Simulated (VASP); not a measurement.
Input of a VASP 6.6.1 run:

File INCAR:

```
SYSTEM = SiGe
ALGO     = Normal         ! electronic algorithm
DIPOL    = 0.5 0.5 0.380
EDIFF    = 1E-6           ! SCF threshold, eV
ENCUT    = 410            ! plane-wave cutoff, eV
GGA      = PE             ! functional
GGA_COMPAT= .False.      
IDIPOL   = 3            
ISIF     = 2              ! what is computed and relaxed
ISMEAR   = 0              ! smearing method
IVDW     = 12             ! dispersion correction
LASPH    = .True.         ! aspherical terms in the spheres
LCHARG   = .False.        ! write CHGCAR
LDIPOL   = .True.       
LREAL    = .False.        ! projectors in reciprocal space
LWAVE    = .False.        ! write WAVECAR
NBANDS   = 26             ! bands
NELM     = 120            ! most SCF steps
NELMDL   = -8           
PREC     = Accurate       ! precision mode
SIGMA    = 0.1            ! smearing width, eV
```

The input KPOINTS:

```
k-points
0
Gamma
  9 9 1
  0 0 0
```

The input POSCAR:

```
SiGe
1.0
    3.9206516688      0.0000000000      0.0000000000
   -1.9603258344      3.3953839446      0.0000000000
    0.0000000000      0.0000000000     18.6760188852
Si Ge
2 2
Direct
    0.3333333333      0.6666666667      0.2724354411
    0.6666666667      1.3333333333      0.5180985811
    0.6666666667      0.3333333333      0.2409507094
    1.0000000000      1.0000000000      0.4866138495
```

Potentials or basis: VASP PAW PBE potentials, release 64 (Si, Ge_d).

Command:

```console
$ cat potpaw_PBE.64/Si/POTCAR potpaw_PBE.64/Ge_d/POTCAR > POTCAR
$ mpirun -np 1 vasp_std > vasp.out
```

Task: Predict the band gap on the k mesh.

Result: 0.01 eV.

Task: Predict the dispersion energy per atom.

Result: -0.219 eV.

Task: Estimate the largest force.

Result: 0.110 eV/Å.

Forces on the atoms (eV/Å):
```
Si   0.000  0.000  0.110
Si   0.000  0.000 -0.051
Ge   0.000  0.000  0.048
Ge   0.000  0.000 -0.107
```

Caveat: the cell differs from its parent crystal (layers slid over each other); semilocal functionals underestimate gaps, and a narrow one can read as zero.

The PBE+D3(BJ) single point behind this (4 atoms in its input) took 2.9 min of wall time on one MPI rank of Intel Xeon 8259CL. The host was shared with other jobs, which can slow a run.
